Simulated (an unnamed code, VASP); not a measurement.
**Sn2Bi3O3: VASP beside the unnamed code**

The input INCAR:

```
PREC = Accurate ; ENCUT = 600
EDIFF = 1E-6 ; ISMEAR = 0
SIGMA = 0.2 ; LREAL = False
LASPH = True ; NELM = 60
ALGO = Normal ; ISIF = 3
LWAVE = False ; LCHARG = False
GGA = PE ; IBRION = 2
NSW = 36 ; EDIFFG = -0.08
```

The input KPOINTS:

```
regular mesh
0
Gamma
  3 3 3
```

File POSCAR:

```
Sn2Bi3O3
1.0
    3.8194996600      2.2051891600      3.1216177300
   -3.8194996600      2.2051891600      3.1216177300
    0.0000000000     -4.4103783200      3.1216177300
Sn Bi O
2 3 3
Direct
    0.2508305900      0.2508305900      0.2508305900
    0.7491694100      0.7491694100      0.7491694100
    0.7497256000      0.2502744000      0.0000000000
    0.2502744000      0.0000000000      0.7497256000
    0.0000000000      0.7497256000      0.2502744000
    0.7497639200      0.2502360800      0.5000000000
    0.2502360800      0.5000000000      0.7497639200
    0.5000000000      0.7497639200      0.2502360800
```

Input for the unnamed code:

```yaml
crystal:
  lattice:
    - [3.81949966, 2.20518916, 3.12161773]
    - [-3.81949966, 2.20518916, 3.12161773]
    - [0.0, -4.41037832, 3.12161773]
  atoms:
    - { symbol: Sn, position: [0.25083059, 0.25083059, 0.25083059] }
    - { symbol: Sn, position: [0.74916941, 0.74916941, 0.74916941] }
    - { symbol: Bi, position: [0.7497256, 0.2502744, 0.0] }
    - { symbol: Bi, position: [0.2502744, 0.0, 0.7497256] }
    - { symbol: Bi, position: [0.0, 0.7497256, 0.2502744] }
    - { symbol: O, position: [0.74976392, 0.25023608, 0.5] }
    - { symbol: O, position: [0.25023608, 0.5, 0.74976392] }
    - { symbol: O, position: [0.5, 0.74976392, 0.25023608] }
basis:
  ecutwfc: 420
kpoints:
  mp_grid: { grid: [3, 3, 3] }
hamiltonian:
  xc: pbe
scf:
  occupations: { method: gaussian, width: 0.2 }
  lower_state_search: "off"
output:
  forces: true
  stress: true
  eigenvalues: true
relax:
  adjacent_minimum: "off"
  f_tol: 0.08
  max_steps: 16
  cell: { stress_tol: 0.8 }
```

Change from the starting cell: species swapped into the V3Cr3Si2 type (R32, No. 155).

Alike in both runs: task relaxation of cell and atoms; functional PBE; k mesh 3 × 3 × 3; occupations gaussian, width 0.2 eV; no spin polarisation.

```csv
,VASP,unnamed code
version,VASP 6.6.1,unnamed code
potentials or method,"VASP PAW PBE potentials, release 64 (Sn_d, Bi_d, O), cutoff 600 eV","scalar-relativistic, plane waves, PAW"
valence electrons in the cell,91,91
```

VASP gave:

```
gap on the k mesh at the Fermi level, each at its own relaxed structure (eV) : none
relaxed volume (Å³/atom)                                                     : 22.87
relaxed length of the cell vector where the two differ most in proportion (Å)              : 5.714
```

Question: What did the unnamed code give for the same quantities?

Answer: gap on the k mesh at the Fermi level, each at its own relaxed structure (eV): none; relaxed volume (Å³/atom): 22.66; relaxed length of the cell vector where the two differ most in proportion (Å): 5.692.

A gap of «none» marks a metal or a gap that the smearing closes.

The k mesh is coarse, so the values compare programs but aren't converged. Neither program's run includes spin-orbit coupling. Noted on VASP's run: the volume moved by over 15 %.

Run times:

- unnamed code: 34 s of wall time on 1 thread of an AMD EPYC 9R45 (Zen 5), started by `dft run input.yaml --threads 1 --pin off --max-ram 2560MiB --backend cpu --events-out ev --progress --plain --runs-dir out`.

Each run was timed once on a shared host, so it is rough. The unnamed code's time covers its whole relaxation, of 13 steps. The unnamed code was a development build.
